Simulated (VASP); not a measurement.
A run of VASP 6.6.1:

INCAR

```
PREC     = Accurate       # precision mode
ENCUT    = 400            # plane-wave cutoff, eV
EDIFF    = 1E-6           # SCF threshold, eV
ISMEAR   = 0              # smearing method
SIGMA    = 0.02           # smearing width, eV
LREAL    = False          # projectors in reciprocal space
LASPH    = True           # aspherical terms in the spheres
NELM     = 120            # most SCF steps
ALGO     = Normal         # electronic algorithm
ISIF     = 2              # what is computed and relaxed
LWAVE    = False          # write WAVECAR
LCHARG   = False          # write CHGCAR
LDIPOL   = True         
IDIPOL   = 3            
DIPOL    = 0.5 0.5 0.500
GGA      = PE             # functional
IVDW     = 12             # dispersion correction
NBANDS   = 16             # bands
GGA_COMPAT= False        
NELMDL   = -8
```

File KPOINTS:

```
Automatic mesh
0
Gamma
  9 9 1
```

File POSCAR:

```
GaAs
1.0
    3.9020000000      0.0000000000      0.0000000000
   -1.9510000000      3.3792311256      0.0000000000
    0.0000000000      0.0000000000     28.0000000000
Ga As
1 1
Direct
    0.3333333333      0.6666666667      0.5178571429
    0.6666666667      0.3333333333      0.4821428571
```

Potentials or basis: VASP PAW PBE potentials, release 64 (Ga_d, As).

Launch:

```sh
$ cat potpaw_PBE.64/Ga_d/POTCAR potpaw_PBE.64/As/POTCAR > POTCAR
$ mpirun -np 1 vasp_std > vasp.out
```

Hardware: 1 thread of Intel Xeon 8481C (shared host).

Task: How long does it take, and how much memory?

Result: Wall time 3.5 min on 1 thread of Intel Xeon 8481C, on a shared host, peak memory 0.4 GiB. Counts: scf iterations 25, k points 12.
